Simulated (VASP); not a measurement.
# TiCo2 (R-3m) in VASP: a series of runs

Runs on TiCo2. Level: PBEsol. Tasks: single point.

All numbers are computed with VASP 6.6.1; they aren't measurements. Logs are shortened: lines on timing, memory, paths and dates and some standing lists are left out, and cuts for length are marked.

### Step 1. The cell of the first run

Symmetry: R-3m, No. 166, trigonal system. The conventional cell has a = 4.772 Å, b = 4.772 Å, c = 11.131 Å, α = 90.00°, β = 90.00°, γ = 120.00°. Ti (site symmetry 3m) has 12 Co at 2.69 to 2.79 Å and 4 Ti at 2.81 to 2.90 Å within 3.5 Å. Co (site symmetry 2/m) has 6 Co at 2.31 to 2.39 Å and 6 Ti at 2.69 to 2.77 Å within 3.1 Å. Within 3.1 Å of Co (site symmetry -3m) lie 6 Co at 2.31 Å and 6 Ti at 2.79 Å.

### Step 2. Single point, PBEsol (biaxial strain in the a-b plane: +3.0 %, then relaxed in part)

Input file INCAR:

```
SYSTEM = TiCo2
  ALGO = Fast
  EDIFF = 1E-6
  ENCUT = 520
  GGA = PS
  ISIF = 2
  ISMEAR = 0
  LASPH = .True.
  LCHARG = .False.
  LREAL = .False.
  LWAVE = .False.
  NBANDS = 39
  NELM = 80
  PREC = Accurate
  SIGMA = 0.1
```

Input file KPOINTS:

```
k-points
0
Gamma
  10 10 10
  0 0 0
```

Input file POSCAR:

```
TiCo2
1.0
    0.0000000000      3.3746078574      3.3746078574
    3.3746078574      0.0000000000      3.3746078574
    3.2670065815      3.2670065815      0.1076012760
Ti Co
2 4
Direct
    0.4989231264      0.4989231264      0.5032306207
    0.7510768736      0.7510768736      0.7467693793
    0.1250000000      0.1250000000      0.1250000000
    0.6250000000      0.1250000000      0.1250000000
    0.1250000000      0.1250000000      0.6250000000
    0.1250000000      0.6250000000      0.1250000000
```

Potentials or basis: VASP PAW PBE potentials, release 64 (Ti_sv, Co).

Started as:

```sh
> cat potpaw_PBE.64/Ti_sv/POTCAR potpaw_PBE.64/Co/POTCAR > POTCAR
> mpirun -np 1 vasp_std > vasp.out
```

OUTCAR:

```text
SYSTEM = TiCo2
   EDIFF = 1E-6
   ENCUT = 520
   GGA = PS
   ISIF = 2
   ISMEAR = 0
   LASPH = .True.
   LREAL = .False.
   NELM = 80
   PREC = Accurate

 ion  position               nearest neighbor table
   1  0.499  0.499  0.503-   3 2.69   4 2.69   6 2.69   4 2.77   6 2.77   3 2.77   3 2.77   4 2.77
                             6 2.77   5 2.79   5 2.79   5 2.79   2 2.81   2 2.90   2 2.90   2 2.90
   2  0.751  0.751  0.747-   3 2.69   4 2.69   6 2.69   6 2.77   4 2.77   3 2.77   3 2.77   4 2.77
                             6 2.77   5 2.79   5 2.79   5 2.79   1 2.81   1 2.90   1 2.90   1 2.90
   3  0.125  0.125  0.125-   5 2.31   5 2.31   6 2.39   4 2.39   6 2.39   4 2.39   1 2.69   2 2.69
                             1 2.77   2 2.77   1 2.77   2 2.77
   4  0.625  0.125  0.125-   5 2.31   5 2.31   6 2.39   3 2.39   3 2.39   6 2.39   1 2.69   2 2.69
                             2 2.77   1 2.77   2 2.77   1 2.77
   5  0.125  0.125  0.625-   4 2.31   6 2.31   6 2.31   4 2.31   3 2.31   3 2.31   1 2.79   2 2.79
                             1 2.79   2 2.79   1 2.79   2 2.79
   6  0.125  0.625  0.125-   5 2.31   5 2.31   3 2.39   4 2.39   3 2.39   4 2.39   1 2.69   2 2.69
                             2 2.77   1 2.77   1 2.77   2 2.77

  LATTYP: Found a trigonal (rhomboedric) cell.
 ALAT       =     4.6214978136
 COS(alpha) =     0.4668110714

  Lattice vectors:

 A1 = (   3.2670065815,  -0.1076012759,  -3.2670065814)
 A2 = (  -0.1076012759,   3.2670065815,  -3.2670065814)
 A3 = (   3.2670065815,   3.2670065815,   0.1076012760)

Analysis of symmetry for initial positions (statically):
=====================================================================
 Subroutine PRICEL returns:
 Original cell was already a primitive cell.

 Routine SETGRP: Setting up the symmetry group for a
 trigonal (rhombohedral) supercell.

 Subroutine GETGRP returns: Found 12 space group operations
 (whereof  6 operations were pure point group operations)
 out of a pool of 12 trial point group operations.

The static configuration has the point symmetry C_3v.
 The point group associated with its full space group is D_3d.

Analysis of symmetry for dynamics (positions and initial velocities):
=====================================================================
 Subroutine PRICEL returns:
 Original cell was already a primitive cell.

 Routine SETGRP: Setting up the symmetry group for a
 trigonal (rhombohedral) supercell.

 Subroutine GETGRP returns: Found 12 space group operations
 (whereof  6 operations were pure point group operations)
 out of a pool of 12 trial point group operations.

The dynamic configuration has the point symmetry C_3v.
 The point group associated with its full space group is D_3d.

 Subroutine INISYM returns: Found 12 space group operations
 (whereof  6 operations are pure point group operations),
 and found     1 'primitive' translations

----------------------------------------------------------------------------------------

                                     Primitive cell

  volume of cell :      73.1838

  direct lattice vectors                    reciprocal lattice vectors
     0.000000000  3.374607857  3.374607857    -0.150646185  0.145684542  0.150646185
     3.374607857  0.000000000  3.374607857     0.145684542 -0.150646185  0.150646185
     3.267006582  3.267006582  0.107601276     0.155607829  0.155607829 -0.155607829

  length of vectors
     4.772416200  4.772416200  4.621497814     0.258094037  0.258094037  0.269520665

  position of ions in fractional coordinates (direct lattice)
     0.498923126  0.498923126  0.503230621
     0.751076874  0.751076874  0.746769379
     0.125000000  0.125000000  0.125000000
     0.625000000  0.125000000  0.125000000
     0.125000000  0.125000000  0.625000000
     0.125000000  0.625000000  0.125000000

  ion indices of the primitive-cell ions
   primitive index   ion index
                 1           1
                 2           2
                 3           3
                 4           4
                 5           5
                 6           6

----------------------------------------------------------------------------------------

 KPOINTS: k-points

Automatic generation of k-mesh.
 Grid dimensions read from file:
 generate k-points for:   10   10   10

 Generating k-lattice:

  Cartesian coordinates                     Fractional coordinates (reciprocal lattice)
    -0.015064619  0.014568454  0.015064619     0.100000000  0.000000000 -0.000000000
     0.014568454 -0.015064619  0.015064619     0.000000000  0.100000000 -0.000000000
     0.015560783  0.015560783 -0.015560783     0.000000000  0.000000000  0.100000000

  Length of vectors
     0.025809404  0.025809404  0.026952067

  Shift w.r.t. Gamma in fractional coordinates (k-lattice)
     0.000000000  0.000000000  0.000000000

 Subroutine IBZKPT returns following result:
 ===========================================

 Found    116 irreducible k-points:

 Following reciprocal coordinates:
            Coordinates               Weight
  0.000000  0.000000  0.000000      1.000000
  0.100000  0.000000 -0.000000      6.000000
  0.200000  0.000000 -0.000000      6.000000
  0.300000  0.000000 -0.000000      6.000000
  0.400000  0.000000 -0.000000      6.000000
  0.500000  0.000000  0.000000      3.000000
[... 16 lines left out ...]
  0.300000  0.300000 -0.000000      6.000000
  0.400000  0.300000 -0.000000     12.000000
 [... further k-points ...]
   k-points           NKPTS =    116   k-points in BZ     NKDIM =    116   number of bands    NBANDS=     39
   number of dos      NEDOS =    301   number of ions     NIONS =      6
   total plane-waves  NPLWV =  46656
   dimension x,y,z NGX =    36 NGY =   36 NGZ =   36
   dimension x,y,z NGXF=    72 NGYF=   72 NGZF=   72
   ions per type =               2   4
   NGX,Y,Z   is equivalent  to a cutoff of  12.54, 12.54, 12.95 a.u.
   NGXF,Y,Z  is equivalent  to a cutoff of  25.08, 25.08, 25.90 a.u.
 SYSTEM =  TiCo2
   PREC   = accura    normal or accurate (medium, high low for compatibility)
   ISTART =      0    job   : 0-new  1-cont  2-samecut
   ICHARG =      2    charge: 1-file 2-atom 10-const
   ISPIN  =      1    spin polarized calculation?
   LNONCOLLINEAR =      F non collinear calculations
   LSORBIT =      F    spin-orbit coupling
   LASPH  =      T    aspherical Exc in radial PAW
   ENCUT  =  520.0 eV  38.22 Ry    6.18 a.u.   8.87  8.87  8.59*2*pi/ulx,y,z
   NELM   =     80;   NELMIN=  2; NELMDL= -5     # of ELM steps
   EDIFF  = 0.1E-05   stopping-criterion for ELM
   LREAL  =      F    real-space projection
   EDIFFG = 0.1E-04   stopping-criterion for IOM
   NSW    =      0    number of steps for IOM
   IBRION =     -1    ionic relax: 0-MD 1-quasi-New 2-CG
   NFREE  =      0    steps in history (QN), initial steepest desc. (CG)
   ISIF   =      2    stress and relaxation
   ISYM   =      2    0-nonsym 1-usesym 2-fastsym
   POTIM  = 0.5000    time-step for ionic-motion
   TEBEG  =    0.0;   TEEND  =   0.0 temperature during run
   PSTRESS=    0.0 pullay stress
   NELECT =      60.0000    total number of electrons
   NUPDOWN=      -1.0000    fix difference up-down
   EMIN   =  10.00;   EMAX   =-10.00  energy-range for DOS
   EFERMI =   0.00;   METHOD = LEGACY
   ISMEAR =     0;   SIGMA  =   0.10  broadening in eV -4-tet -1-fermi 0-gaus
   EFERMI_NEDOS =   21; number of points for ismear=-14 and -15
   IALGO  =     68    algorithm
   IMIX   =      4    mixing-type and parameters
     AMIX     =   0.40;   BMIX     =  1.00
     AMIX_MAG =   1.60;   BMIX_MAG =  1.00
  volume/ion in A,a.u.               =      12.20        82.31
  Fermi-wavevector in a.u.,A,eV,Ry     =   1.532217  2.895470 31.942234  2.347688
  Thomas-Fermi vector in A             =   2.639453
   LORBIT       =      0    0 simple, 1 ext, 2 COOP (PROOUT), +10 PAW based schemes
   GGA     = PS    functional components
   LHFCALC =     F    Hartree Fock is set to
   AEXX    =    0.0000 exact exchange contribution
   IVDW    =     0    specifies the selected vdW correction
   LEPSILON=     F    determine dielectric tensor
   LRPA    =     F    only Hartree local field effects (RPA)
 non-spin polarized calculation
 RMM-DIIS sequential band-by-band and
 Gauss-broadening in eV      SIGMA  =   0.10
  energy-cutoff  :      520.00
  volume of cell :       73.18
 maximum number of plane-waves:      1999
   NGX = 17   NGY = 17   NGZ = 17

 number of electron      60.0000009 magnetization

 Free energy of the ion-electron system (eV)
  ---------------------------------------------------
  ext. energy  EPLUGINS =         0.00000000
  ---------------------------------------------------
  free energy    TOTEN  =       -49.57014426 eV

  energy without entropy =      -49.52692694  energy(sigma->0) =      -49.54853560

 E-fermi :  10.0635     XC(G=0): -13.0998

 val. band max:       10.0612594029   @ k =  -0.3000   0.3000   0.1000
 cond. band min:      10.0665306829   @ k =  -0.2000  -0.3000   0.2000
 fundamental gap:      0.0052712800
 Fermi energy:        10.0635406632

 k-point     1 :       0.0000    0.0000    0.0000
  band No.  band energies     occupation
      1     -46.8606      2.00000
      2     -46.7665      2.00000
      3     -23.2724      2.00000
      4     -23.2536      2.00000
      5     -23.2536      2.00000
      6     -23.0683      2.00000
[... 31 lines left out ...]
     38      11.4803      0.00000
     39      12.6383      0.00000

 k-point     2 :       0.1000    0.0000   -0.0000
  band No.  band energies     occupation
      1     -46.8590      2.00000
      2     -46.7681      2.00000
      3     -23.2740      2.00000
      4     -23.2556      2.00000
      5     -23.2531      2.00000
      6     -23.0691      2.00000
[... 913 lines left out ...]
     38      12.2418      0.00000
     39      12.9136      0.00000

 k-point    24 :       0.4000    0.3000   -0.0000
  band No.  band energies     occupation
      1     -46.8349      2.00000
      2     -46.7920      2.00000
      3     -23.2997      2.00000
      4     -23.2936      2.00000
      5     -23.2049      2.00000
      6     -23.1172      2.00000
[... 31 lines left out ...]
     38      12.1963      0.00000
     39      12.7697      0.00000

 [... further k-points ...]

------------------------ aborting loop because EDIFF is reached ----------------------------------------

  FORCE on cell =-STRESS in cart. coord.  units (eV):
  Direction    XX          YY          ZZ          XY          YZ          ZX
  --------------------------------------------------------------------------------------
  -------------------------------------------------------------------------------------
  Total       -3.8890697     -3.8890697     -3.8890697      1.7597184     -1.7597184     -1.7597184
  in kB      -85.1414671    -85.1414671    -85.1414671     38.5246379    -38.5246379    -38.5246379
  external PRESSURE =     -85.1414671 kB  Pullay stress =       0.0000000 kB

 VOLUME and BASIS-vectors are now :
 -----------------------------------------------------------------------------
  energy-cutoff  :      520.00
  volume of cell :       73.18
      direct lattice vectors                 reciprocal lattice vectors
     0.000000000  3.374607857  3.374607857    -0.150646185  0.145684542  0.150646185
     3.374607857  0.000000000  3.374607857     0.145684542 -0.150646185  0.150646185
     3.267006582  3.267006582  0.107601276     0.155607829  0.155607829 -0.155607829

 POSITION                                       TOTAL-FORCE (eV/Angst)
 -----------------------------------------------------------------------------------
      3.32773      3.32773      3.42149         0.001718      0.001718     -0.001718
      4.97429      4.97429      5.14953        -0.001718     -0.001718      0.001718
      0.83020      0.83020      0.85710        -0.000000      0.000000      0.000000
      0.83020      2.51751      2.54441        -0.000000      0.000000      0.000000
      2.46371      2.46371      0.91090        -0.000000      0.000000      0.000000
      2.51751      0.83020      2.54441        -0.000000      0.000000      0.000000
 -----------------------------------------------------------------------------------
    total drift:                                0.000000      0.000000      0.000000

  FREE ENERGIE OF THE ION-ELECTRON SYSTEM (eV)
  ---------------------------------------------------
  free  energy   TOTEN  =       -49.5701442574 eV

  energy  without entropy=      -49.5269269379  energy(sigma->0) =      -49.54853560
```

Run time: 21 min. Hardware: 1 thread of Intel Xeon 8259CL, shared host; peak memory 0.41 GiB.

What came out:

```
Free energy            : -49.5701 eV
Pressure               : -8.5 GPa
Band gap on the k mesh : zero (bands 30 and 31 overlap by 0.66 eV)
```

Forces in eV/Å, atoms in the order of the input:
```
Ti   0.002  0.002 -0.002
Ti  -0.002 -0.002  0.002
Co   0.000  0.000  0.000
Co   0.000  0.000  0.000
Co   0.000  0.000  0.000
Co   0.000  0.000  0.000
```

Levels at points of the mesh, in eV from the Fermi level:
| k point | band 28 | band 29 | band 30 | band 31 | band 32 | band 33 |
| --- | --- | --- | --- | --- | --- | --- |
| (0.00, 0.00, 0.00) | -0.60 | -0.47 | -0.43 | -0.43 | 0.67 | 0.85 |
| (0.50, 0.00, 0.00) | -0.36 | -0.28 | 0.12 | 0.14 | 0.53 | 0.64 |
| (0.50, 0.50, 0.00) | -0.58 | -0.48 | -0.42 | -0.11 | 0.05 | 0.82 |
| (0.00, 0.00, 0.50) | -0.45 | -0.45 | 0.12 | 0.12 | 0.46 | 0.46 |

Caveat: the cell differs from its parent crystal (biaxial strain in the a-b plane: +3.0 %, then relaxed in part); the cell stands under tension; the PAW data sets were made with another functional, which shifts forces and pressure a little; the run has no spin polarisation.

### Step 3. Single point, PBEsol (biaxial strain in the a-b plane: +3.0 %)

Input file INCAR:

```
SYSTEM = TiCo2
ALGO = Fast ; EDIFF = 1E-6
ENCUT = 520 ; GGA = PS
ISIF = 2 ; ISMEAR = 0
LASPH = .TRUE. ; LCHARG = .FALSE.
LREAL = .FALSE. ; LWAVE = .FALSE.
NBANDS = 39 ; NELM = 60
PREC = Accurate ; SIGMA = 0.1
```

Input file KPOINTS:

```
k-points
0
G
  10 10 10
  0 0 0
```

Input file POSCAR:

```
TiCo2
1.0
    0.0000000000      3.3746078574      3.3746078574
    3.3746078574      0.0000000000      3.3746078574
    3.2697656716      3.2697656716      0.1048421859
Ti Co
2 4
Direct
    0.4992904951      0.4992904951      0.5021285146
    0.7507095049      0.7507095049      0.7478714854
    0.1250000000      0.1250000000      0.1250000000
    0.6250000000      0.1250000000      0.1250000000
    0.1250000000      0.1250000000      0.6250000000
    0.1250000000      0.6250000000      0.1250000000
```

Potentials or basis: VASP PAW PBE potentials, release 64 (Ti_sv, Co).

Started as:

```sh
> cat potpaw_PBE.64/Ti_sv/POTCAR potpaw_PBE.64/Co/POTCAR > POTCAR
> mpirun -np 1 vasp_std > vasp.out
```

Wall time 21 min (1 thread of Intel Xeon 8259CL, shared host); peak memory 0.4 GiB.

Results (log left out):

```yaml
Free_energy: -49.5694 eV
Pressure: -8.8 GPa
Largest_force: 0.044 eV/Å
Band_gap_on_the_k_mesh: zero (bands 30 and 31 overlap by 0.66 eV)
```

Forces in eV/Å, atoms in the order of the input:
```
Ti   0.025  0.025 -0.025
Ti  -0.025 -0.025  0.025
Co   0.000  0.000  0.000
Co   0.000  0.000  0.000
Co   0.000  0.000  0.000
Co   0.000  0.000  0.000
```

Stress tensor (GPa, compression positive):
```
-8.79  3.76 -3.76
 3.76 -8.79 -3.76
-3.76 -3.76 -8.79
```

Levels at points of the mesh, in eV from the Fermi level:
| k point | band 28 | band 29 | band 30 | band 31 | band 32 | band 33 |
| --- | --- | --- | --- | --- | --- | --- |
| (0.00, 0.00, 0.00) | -0.60 | -0.48 | -0.43 | -0.43 | 0.67 | 0.85 |
| (0.50, 0.00, 0.00) | -0.36 | -0.28 | 0.12 | 0.15 | 0.54 | 0.63 |
| (0.50, 0.50, 0.00) | -0.58 | -0.48 | -0.42 | -0.11 | 0.05 | 0.81 |
| (0.00, 0.00, 0.50) | -0.45 | -0.45 | 0.11 | 0.11 | 0.46 | 0.46 |

Caveat: the cell differs from its parent crystal (biaxial strain in the a-b plane: +3.0 %); the cell stands under tension; the PAW data sets were made with another functional, which shifts forces and pressure a little; the run has no spin polarisation. Spin polarisation is off, so any magnetic state and its effect on volume and gap are missing.
